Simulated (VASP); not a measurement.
# GeW7S16 (a cell with a defect) in VASP: electric field gradients with PBE

Aim: the electric field gradients of GeW7S16 (a cell with a defect) with PBE.

Program: VASP 6.6.1. These are calculated values, not measurements. Logs are shortened: lines on timing, memory, paths and dates and some standing lists are left out, and cuts for length are marked.

**1. The cell of the first run**

The cell holds a defect, 24 atoms: a = 6.360 Å, b = 6.360 Å, c = 12.500 Å, α = 90.00°, β = 90.00°, γ = 120.00°.

**2. Electric field gradients, PBE**

The input, INCAR:

```
SYSTEM = GeW7S16
PREC = Accurate ; ENCUT = 520
EDIFF = 1E-8 ; ISMEAR = -1
SIGMA = 0.01 ; LREAL = Auto
LASPH = .True. ; NELM = 100
ALGO = Normal ; ISIF = 2
LWAVE = .False. ; LCHARG = .False.
GGA = PE ; LEFG = .True.
NBANDS = 122
```

The input, KPOINTS:

```
Automatic mesh
0
Gamma
  4 4 2
  0 0 0
```

The input, POSCAR:

```
GeW7S16
1.0
    6.3600000000      0.0000000000      0.0000000000
   -3.1800000000      5.5079215680      0.0000000000
    0.0000000000      0.0000000000     12.5000000000
Ge W S
1 7 16
Direct
    0.1666666666      0.3333333334      0.2500000000
    0.1666666666      0.8333333334      0.2500000000
    0.6666666666      0.3333333334      0.2500000000
    0.6666666666      0.8333333334      0.2500000000
    0.3333333334      0.1666666666      0.7500000000
    0.3333333334      0.6666666666      0.7500000000
    0.8333333334      0.1666666666      0.7500000000
    0.8333333334      0.6666666666      0.7500000000
    0.1666666666      0.3333333334      0.6250000000
    0.1666666666      0.8333333334      0.6250000000
    0.6666666666      0.3333333334      0.6250000000
    0.6666666666      0.8333333334      0.6250000000
    0.3333333334      0.1666666666      0.1250000000
    0.3333333334      0.6666666666      0.1250000000
    0.8333333334      0.1666666666      0.1250000000
    0.8333333334      0.6666666666      0.1250000000
    0.1666666666      0.3333333334      0.8750000000
    0.1666666666      0.8333333334      0.8750000000
    0.6666666666      0.3333333334      0.8750000000
    0.6666666666      0.8333333334      0.8750000000
    0.3333333334      0.1666666666      0.3750000000
    0.3333333334      0.6666666666      0.3750000000
    0.8333333334      0.1666666666      0.3750000000
    0.8333333334      0.6666666666      0.3750000000
```

Potentials or basis: VASP PAW PBE potentials, release 64 (Ge_d, W_sv, S).

Launch:

```console
$ cat potpaw_PBE.64/Ge_d/POTCAR potpaw_PBE.64/W_sv/POTCAR potpaw_PBE.64/S/POTCAR > POTCAR
$ mpirun -np 1 vasp_std > vasp.out
```

OUTCAR:

```text
SYSTEM = GeW7S16
   PREC = Accurate
   ENCUT = 520
   EDIFF = 1E-8
   ISMEAR = -1
   LREAL = Auto
   LASPH = .True.
   NELM = 100
   ISIF = 2
   GGA = PE

 ion  position               nearest neighbor table
   1  0.167  0.333  0.250-  14 2.41  22 2.41  15 2.41  23 2.41  13 2.41  21 2.41   2 3.18   4 3.18
                             2 3.18   4 3.18   3 3.18   3 3.18
   2  0.167  0.833  0.250-  13 2.41  21 2.41  16 2.41  24 2.41  22 2.41  14 2.41   1 3.18   3 3.18
                             1 3.18   3 3.18   4 3.18   4 3.18
   3  0.667  0.333  0.250-  16 2.41  24 2.41  21 2.41  13 2.41  23 2.41  15 2.41   2 3.18   4 3.18
                             4 3.18   2 3.18   1 3.18   1 3.18
   4  0.667  0.833  0.250-  15 2.41  23 2.41  22 2.41  14 2.41  16 2.41  24 2.41   1 3.18   3 3.18
                             3 3.18   1 3.18   2 3.18   2 3.18
   5  0.333  0.167  0.750-  10 2.41  18 2.41  11 2.41  19 2.41   9 2.41  17 2.41   6 3.18   8 3.18
                             6 3.18   8 3.18   7 3.18   7 3.18
   6  0.333  0.667  0.750-   9 2.41  17 2.41  12 2.41  20 2.41  18 2.41  10 2.41   5 3.18   7 3.18
                             5 3.18   7 3.18   8 3.18   8 3.18
   7  0.833  0.167  0.750-  12 2.41  20 2.41  17 2.41   9 2.41  19 2.41  11 2.41   6 3.18   8 3.18
                             8 3.18   6 3.18   5 3.18   5 3.18
   8  0.833  0.667  0.750-  11 2.41  19 2.41  18 2.41  10 2.41  12 2.41  20 2.41   5 3.18   7 3.18
                             7 3.18   5 3.18   6 3.18   6 3.18
   9  0.167  0.333  0.625-   6 2.41   7 2.41   5 2.41
  10  0.167  0.833  0.625-   5 2.41   8 2.41   6 2.41
  11  0.667  0.333  0.625-   8 2.41   5 2.41   7 2.41
  12  0.667  0.833  0.625-   7 2.41   6 2.41   8 2.41
  13  0.333  0.167  0.125-   2 2.41   3 2.41   1 2.41
  14  0.333  0.667  0.125-   1 2.41   4 2.41   2 2.41
[... 8 lines left out ...]
  23  0.833  0.167  0.375-   4 2.41   1 2.41   3 2.41
  24  0.833  0.667  0.375-   3 2.41   2 2.41   4 2.41

  LATTYP: Found a hexagonal cell.
 ALAT       =     6.3600000000
 C/A-ratio  =     1.9654088050

  Lattice vectors:

 A1 = (   6.3600000000,   0.0000000000,   0.0000000000)
 A2 = (  -3.1800000000,   5.5079215680,   0.0000000000)
 A3 = (   0.0000000000,   0.0000000000,  12.5000000000)

Analysis of symmetry for initial positions (statically):
=====================================================================
 Subroutine PRICEL returns:
 Original cell was already a primitive cell.

 Routine SETGRP: Setting up the symmetry group for a
 hexagonal supercell.

 Subroutine GETGRP returns: Found 12 space group operations
 (whereof  2 operations were pure point group operations)
 out of a pool of 24 trial point group operations.

The static configuration has the point symmetry C_1h.
 The point group associated with its full space group is D_3h.

Analysis of symmetry for dynamics (positions and initial velocities):
=====================================================================
 Subroutine PRICEL returns:
 Original cell was already a primitive cell.

 Routine SETGRP: Setting up the symmetry group for a
 hexagonal supercell.

 Subroutine GETGRP returns: Found 12 space group operations
 (whereof  2 operations were pure point group operations)
 out of a pool of 24 trial point group operations.

The dynamic configuration has the point symmetry C_1h.
 The point group associated with its full space group is D_3h.

 Subroutine INISYM returns: Found 12 space group operations
 (whereof  2 operations are pure point group operations),
 and found     1 'primitive' translations

----------------------------------------------------------------------------------------

                                     Primitive cell

  volume of cell :     437.8798

  direct lattice vectors                    reciprocal lattice vectors
     6.360000000  0.000000000  0.000000000     0.157232704  0.090778344  0.000000000
    -3.180000000  5.507921568  0.000000000     0.000000000  0.181556688  0.000000000
     0.000000000  0.000000000 12.500000000     0.000000000  0.000000000  0.080000000

  length of vectors
[... 118 lines left out ...]
   TEBEG  =    0.0;   TEEND  =   0.0 temperature during run
   PSTRESS=    0.0 pullay stress
   NELECT =     208.0000    total number of electrons
   NUPDOWN=      -1.0000    fix difference up-down
   EMIN   =  10.00;   EMAX   =-10.00  energy-range for DOS
   EFERMI =   0.00;   METHOD = LEGACY
   ISMEAR =    -1;   SIGMA  =   0.01  broadening in eV -4-tet -1-fermi 0-gaus
   EFERMI_NEDOS =   21; number of points for ismear=-14 and -15
   IALGO  =     38    algorithm
   IMIX   =      4    mixing-type and parameters
     AMIX     =   0.40;   BMIX     =  1.00
     AMIX_MAG =   1.60;   BMIX_MAG =  1.00
  volume/ion in A,a.u.               =      18.24       123.12
  Fermi-wavevector in a.u.,A,eV,Ry     =   1.277353  2.413847 22.199688  1.631631
  Thomas-Fermi vector in A             =   2.409958
   LORBIT       =      0    0 simple, 1 ext, 2 COOP (PROOUT), +10 PAW based schemes
   GGA     = PE    functional components
   LHFCALC =     F    Hartree Fock is set to
   AEXX    =    0.0000 exact exchange contribution
   IVDW    =     0    specifies the selected vdW correction
   LEPSILON=     F    determine dielectric tensor
   LRPA    =     F    only Hartree local field effects (RPA)
 non-spin polarized calculation
  energy-cutoff  :      520.00
  volume of cell :      437.88
 maximum number of plane-waves:     11806
 NGX is ok and might be reduce to    48

 number of electron     208.0000047 magnetization

 Free energy of the ion-electron system (eV)
  ---------------------------------------------------
  ext. energy  EPLUGINS =         0.00000000
  ---------------------------------------------------
  free energy    TOTEN  =      -175.52812203 eV

  energy without entropy =     -175.52520000  energy(sigma->0) =     -175.52666102

 E-fermi :   6.7102     XC(G=0): -10.7240

 val. band max:        6.7016739965   @ k =   0.2500   0.2500   0.5000
 cond. band min:       6.8220888086   @ k =   0.5000   0.0000   0.0000
 fundamental gap:      0.1204148121
 Fermi energy:         6.7101750844

 k-point     1 :       0.0000    0.0000    0.0000
  band No.  band energies     occupation
      1     -67.6678      2.00000
      2     -67.6522      2.00000
      3     -67.6500      2.00000
      4     -67.6500      2.00000
      5     -67.6253      2.00000
      6     -67.6126      2.00000
[... 941 lines left out ...]
    115       9.0540      0.00000
    116       9.2540      0.00000
 [bands above 116 left out]

------------------------ aborting loop because EDIFF is reached ----------------------------------------

  FORCE on cell =-STRESS in cart. coord.  units (eV):
  Direction    XX          YY          ZZ          XY          YZ          ZX
  --------------------------------------------------------------------------------------
  -------------------------------------------------------------------------------------
  Total       14.3666859     14.3666859      5.2948584      0.0000000      0.0000000      0.0000000
  in kB       52.5668923     52.5668923     19.3735877      0.0000000      0.0000000      0.0000000
  external PRESSURE =      41.5024574 kB  Pullay stress =       0.0000000 kB

 VOLUME and BASIS-vectors are now :
 -----------------------------------------------------------------------------
  energy-cutoff  :      520.00
  volume of cell :      437.88
      direct lattice vectors                 reciprocal lattice vectors
     6.360000000  0.000000000  0.000000000     0.157232704  0.090778344  0.000000000
    -3.180000000  5.507921568  0.000000000     0.000000000  0.181556688  0.000000000
     0.000000000  0.000000000 12.500000000     0.000000000  0.000000000  0.080000000

 POSITION                                       TOTAL-FORCE (eV/Angst)
 -----------------------------------------------------------------------------------
     -0.00000      1.83597      3.12500        -0.000000     -0.000000     -0.000000
     -1.59000      4.58993      3.12500         0.005742      0.003315     -0.000000
      3.18000      1.83597      3.12500        -0.000000     -0.006631     -0.000000
      1.59000      4.58993      3.12500        -0.005742      0.003315     -0.000000
      1.59000      0.91799      9.37500        -0.009283      0.005359     -0.000000
      0.00000      3.67195      9.37500        -0.000000     -0.010719     -0.000000
[... 16 lines left out ...]
      4.77000      0.91799      4.68750        -0.312907     -0.180657     -0.229268
      3.18000      3.67195      4.68750        -0.000000      0.000000      0.019685
 -----------------------------------------------------------------------------------
    total drift:                               -0.000001      0.000000      0.000000

  FREE ENERGIE OF THE ION-ELECTRON SYSTEM (eV)
  ---------------------------------------------------
  free  energy   TOTEN  =      -175.5281220322 eV

  energy  without entropy=     -175.5252000031  energy(sigma->0) =     -175.52666102

 Electric field gradients (V/A^2)
---------------------------------------------------------------------
 ion       V_xx      V_yy      V_zz      V_xy      V_xz      V_yz
---------------------------------------------------------------------
   1      23.607    23.604   -47.212    -0.003     0.000    -0.000
   2     117.186   102.648  -219.835    12.595    -0.000     0.000
   3      95.376   124.459  -219.835     0.002    -0.000     0.000
   4     117.188   102.645  -219.832   -12.594    -0.000     0.000
   5      78.751    78.572  -157.323    -0.155     0.000    -0.000
   6      78.483    78.840  -157.323     0.000     0.000    -0.000
[... 16 lines left out ...]
  23      13.710    11.684   -25.394     1.755   -11.213    -6.474
  24      27.155    27.155   -54.310     0.001    -0.000     0.000
---------------------------------------------------------------------

 Electric field gradients after diagonalization (V/A^2)
 (convention: |V_zz| > |V_xx| > |V_yy|)
----------------------------------------------------------------------
 ion       V_xx      V_yy      V_zz     asymmetry (V_yy - V_xx)/ V_zz
----------------------------------------------------------------------
   1      23.609    23.603   -47.212       0.000
   2     124.459    95.376  -219.835       0.132
   3     124.459    95.376  -219.835       0.132
   4     124.459    95.373  -219.832       0.132
   5      78.840    78.483  -157.323       0.002
   6      78.840    78.483  -157.323       0.002
[... 16 lines left out ...]
  23      18.539    10.670   -29.209       0.269
  24      27.156    27.155   -54.310       0.000
----------------------------------------------------------------------

           NMR quadrupolar parameters

 Cq : quadrupolar parameter    Cq=e*Q*V_zz/h
 eta: asymmetry parameters     (V_yy - V_xx)/ V_zz
 Q  : nuclear electric quadrupole moment in mb (millibarn)
----------------------------------------------------------------------
 ion       Cq(MHz)       eta       Q (mb)
----------------------------------------------------------------------
   1      -0.114       0.000       1.000
   2      -0.532       0.132       1.000
   3      -0.532       0.132       1.000
   4      -0.532       0.132       1.000
   5      -0.380       0.002       1.000
   6      -0.380       0.002       1.000
[... 16 lines left out ...]
  23      -0.071       0.269       1.000
  24      -0.131       0.000       1.000
----------------------------------------------------------------------
```

It took 32 min on 1 thread of Intel Xeon 8481C, shared host; peak memory 0.65 GiB.

Results:

```
Free energy                             : -175.5281 eV
Pressure                                : 4.2 GPa
Largest force                           : 0.428 eV/Å
Band gap on the k mesh                  : zero (bands 104 and 105 overlap by 0.23 eV)
Largest electric field gradient by atom : Ge -47.2; W -219.8, -157.3, -154.6 (each value once); S -47.1, -45.4, -29.2, -54.3 (each value once) V/Å²
```

Forces on the atoms (eV/Å):
```
Ge   0.000  0.000  0.000
W    0.006  0.003  0.000
W    0.000 -0.007  0.000
W   -0.006  0.003  0.000
W   -0.009  0.005  0.000
W    0.000 -0.011  0.000
W    0.009  0.005  0.000
W    0.000  0.000  0.000
S    0.000  0.000 -0.122
S    0.009  0.005 -0.147
S    0.000 -0.010 -0.147
S   -0.009  0.005 -0.147
S    0.313 -0.181  0.229
S    0.000  0.361  0.229
S   -0.313 -0.181  0.229
S    0.000  0.000 -0.020
S    0.000  0.000  0.122
S    0.009  0.005  0.147
S    0.000 -0.010  0.147
S   -0.009  0.005  0.147
S    0.313 -0.181 -0.229
S    0.000  0.361 -0.229
S   -0.313 -0.181 -0.229
S    0.000  0.000  0.020
```

Electric field gradients, principal values (V/Å²):
```csv
atom,least,middle,greatest (by size)
1 Ge,23.603,23.609,-47.212
2 W,95.376,124.459,-219.835
3 W,95.376,124.459,-219.835
4 W,95.373,124.459,-219.832
5 W,78.483,78.840,-157.323
6 W,78.483,78.840,-157.323
7 W,78.483,78.840,-157.323
8 W,77.291,77.291,-154.582
9 S,23.528,23.529,-47.058
10 S,22.588,22.844,-45.433
11 S,22.588,22.844,-45.433
12 S,22.589,22.843,-45.433
13 S,10.671,18.538,-29.209
14 S,10.670,18.539,-29.209
15 S,10.670,18.539,-29.209
16 S,27.155,27.156,-54.310
17 S,23.528,23.529,-47.058
18 S,22.588,22.844,-45.433
19 S,22.588,22.844,-45.433
20 S,22.589,22.843,-45.433
21 S,10.671,18.538,-29.209
22 S,10.670,18.539,-29.209
23 S,10.670,18.539,-29.209
24 S,27.155,27.156,-54.310
```

Caveat: without QUAD_EFG the Cq values of the log hold for a quadrupole moment of 1 mb, not for the nuclei; spin-orbit coupling is left out, which moves the levels of the heavy elements.

The gap in the log of VASP goes by the Fermi energy; the results here count the filled bands.